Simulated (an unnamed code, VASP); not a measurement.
**Two plane-wave programs on Si2Ge**

```xyz
12
Lattice="3.4305 -0.0008 -3.4448 3.4305 -0.0008 3.4448 -1.7134 -8.5545 0.0000" Properties=species:S:1:pos:R:3 pbc="T T T"
Ge    1.7181   -6.6318    2.5836
Ge    1.7181   -6.6318   -0.8612
Ge    3.4296   -1.9242   -2.5836
Ge    3.4296   -1.9242    0.8612
Si    5.1439   -0.8675   -0.8612
Si    1.7133   -0.8667   -0.8612
Si    0.0038   -7.6886    0.8612
Si    3.4344   -7.6894    0.8612
Si    3.4311   -4.5422   -0.8612
Si    3.4311   -4.5422    2.5836
Si    1.7166   -4.0139    0.8612
Si    1.7166   -4.0139   -2.5836
```

Alike in both runs: functional PBEsol; k mesh 8 × 8 × 6; occupations gaussian, width 0.1 eV; no spin polarisation.

The unnamed code relaxed the structure, and its values are those at the end. VASP's run is a single point on that final structure, the one shown.

```csv
,VASP,unnamed code
version,VASP 6.6.1,unnamed code
potentials or method,"VASP PAW PBE potentials, release 64 (Ge_d, Si)","scalar-relativistic, plane waves, PAW"
plane-wave cutoff (eV),520,420
valence electrons in the cell,88,88
```

The unnamed code gave:

- gap on the k mesh at the Fermi level (eV): none
- pressure (GPa): 0.0
- rms of the force components (eV/Å): 0.001

**Question.** Estimate VASP's values.

**Answer.** gap on the k mesh at the Fermi level (eV): none; pressure (GPa): 0.1; rms of the force components (eV/Å): 0.004.

VASP's potentials were made for PBE, not for PBEsol. A gap of «none» marks a metal or a gap that the smearing closes.

How long it took:

|  | unnamed code | VASP |
| --- | --- | --- |
| wall time | 201 s | not given |
| run on | 2 threads | 1 core |
| processor | Arm Neoverse V2 | virtual AMD Turin |
| launch command | `dft run input.yaml --threads 2 --pin off --max-ram 5120MiB --backend cpu --events-out ev --progress --plain --runs-dir out` | `mpirun -np 1 vasp_std > vasp.out` |

Each run was timed once on a host shared with other jobs, which can slow it. The unnamed code's time covers its whole relaxation, of 6 steps. The unnamed code was a development build. These times show the scale of the cost.
